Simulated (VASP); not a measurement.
Set up this calculation in VASP 6.6.1, as the native input.

```
Task                   : single point
Functional             : PBEsol
Potentials or basis    : VASP PAW PBE potentials, release 64 (Mg, S)
Cutoff                 : 600 eV
k mesh                 : 12 × 12 × 12
Occupations            : gaussian, width 0.05 eV
Spin                   : no spin polarisation
Dipole correction      : no
Further INCAR settings : ALGO = Normal; EDIFF = 1e-06; NBANDS = 11
```

The structure of MgS lies in POSCAR:

```
MgS
1.0
    0.0000000000      2.6006192315      2.6006192315
    2.6006192315      0.0000000000      2.6006192315
    2.6006192315      2.6006192315      0.0000000000
Mg S
1 1
Direct
    0.0000000000      0.0000000000      0.0000000000
    0.5000000000      0.5000000000      0.5000000000
```

The input as run:

INCAR

```
ALGO     = Normal         # electronic algorithm
EDIFF    = 1E-6           # SCF threshold, eV
ENCUT    = 600            # plane-wave cutoff, eV
GGA      = PS             # functional
GGA_COMPAT= F            
ISIF     = 2              # what is computed and relaxed
ISMEAR   = 0              # smearing method
LASPH    = T              # aspherical terms in the spheres
LCHARG   = F              # write CHGCAR
LREAL    = F              # projectors in reciprocal space
LWAVE    = F              # write WAVECAR
NBANDS   = 11             # bands
NELM     = 120            # most SCF steps
PREC     = Accurate       # precision mode
SIGMA    = 0.05           # smearing width, eV
```

KPOINTS

```
k-points
0
Gamma
  12 12 12
```

Potentials or basis: VASP PAW PBE potentials, release 64 (Mg, S).

The run is started by

```console
$ cat potpaw_PBE.64/Mg/POTCAR potpaw_PBE.64/S/POTCAR > POTCAR
$ mpirun -np 1 vasp_std > vasp.out
```

It gave:

```yaml
Pressure: -1.0 GPa
Band_gap_on_the_k_mesh: 2.71 eV (least direct gap 3.60 eV)
```

Caveat: the PAW data sets were made with another functional, which shifts forces and pressure a little.

Run time: 26 s on 1 thread of Intel(R) Xeon(R) Processor (Emerald Rapids), with other jobs on the host, peak memory 0.19 GiB.
